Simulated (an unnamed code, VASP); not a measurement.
This is a calculation of AlNi for the unnamed code.

Contents of input.yaml:

```yaml
crystal:
  lattice:
    - [1.938694, -1.95319015, 0.0]
    - [1.938694, 1.95319015, 0.0]
    - [0.0, 0.0, 3.0994300413]
  atoms:
    - { symbol: Ni, position: [0.5, 0.5, 0.5], spin: 1.0 }
    - { symbol: Al, position: [0.0, 0.0, 0.0] }
hamiltonian:
  xc: pbesol
  pseudopotentials: { kind: paw }
  dispersion: d3bj
magnetization:
  spin_polarized: true
kpoints:
  mp_grid: { grid: [10, 10, 9] }
scf:
  occupations: { method: fermi_dirac, width: 0.05 }
output:
  forces: true
  stress: true
  eigenvalues: true
relax:
  f_tol: 0.01
  max_steps: 40
  cell: { stress_tol: 0.05 }
```

Potentials or basis: unnamed-code PAW.

Run with:

```console
$ dft run input.yaml --threads 2 --pin off --max-ram 5632MiB --backend cpu --events-out ev --progress --plain --runs-dir out
```

Question: Set up the same calculation for VASP 6.6.1. Potentials there: VASP PAW PBE potentials, release 64 (Ni, Al).

Answer: As run (the cutoff follows the program's own potentials):

The input INCAR:

```
PREC = Accurate ; ENCUT = 600
EDIFF = 1E-7 ; ISMEAR = -1
SIGMA = 0.05 ; LREAL = F
LASPH = T ; NELM = 150
ALGO = Fast ; ISIF = 3
LWAVE = F ; LCHARG = F
ISPIN = 2 ; MAGMOM = 1 0
LORBIT = 11 ; LMAXMIX = 4
GGA = PS ; IVDW = 12
IBRION = 2 ; NSW = 60
EDIFFG = -0.01
```

Contents of KPOINTS:

```
Automatic mesh
0
Gamma
  10 10 9
```

File POSCAR:

```
AlNi
1.0
    1.9386940000     -1.9531901500      0.0000000000
    1.9386940000      1.9531901500      0.0000000000
    0.0000000000      0.0000000000      3.0994300413
Ni Al
1 1
Direct
    0.5000000000      0.5000000000      0.5000000000
    0.0000000000      0.0000000000      0.0000000000
```

Potentials or basis: VASP PAW PBE potentials, release 64 (Ni, Al).

The run is started by

```sh
$ cat potpaw_PBE.64/Ni/POTCAR potpaw_PBE.64/Al/POTCAR > POTCAR
$ mpirun -np 1 vasp_std > vasp.out
```

Both were run:

|  | VASP | unnamed code | unnamed code less VASP |
| --- | --- | --- | --- |
| gap on the k mesh at the Fermi level, each at its own relaxed structure (eV) | none | none | - |
| net moment per atom (μB) | 0.00 | 0.00 | 0.000 |
| relaxed volume (Å³/atom) | 11.35 | 11.34 | -0.010 |
| relaxed length of the cell vector where the two differ most in proportion (Å) | 2.833 | 2.828 | -0.0052 |

VASP's potentials were made for PBE, not for PBEsol. A gap of «none» marks a metal or a gap that the smearing closes. VASP's potentials hold 13 valence electrons a cell and the unnamed code's 21, so a difference there can come from the potentials and not from the codes.

Noted on the unnamed code's run: the plane-wave basis is chosen anew once the cell has moved, so the energies of steps on either side of that aren't comparable.

Time and hardware:

- unnamed code: 118 s of wall time on 2 threads of an AMD EPYC (Zen 3), started by `dft run input.yaml --threads 2 --pin off --max-ram 5632MiB --backend cpu --events-out ev --progress --plain --runs-dir out`.

Each run was timed once on a host shared with other jobs, which can slow it. The unnamed code's time covers its whole relaxation, of 9 steps. The unnamed code was a development build. These times show the scale of the cost.
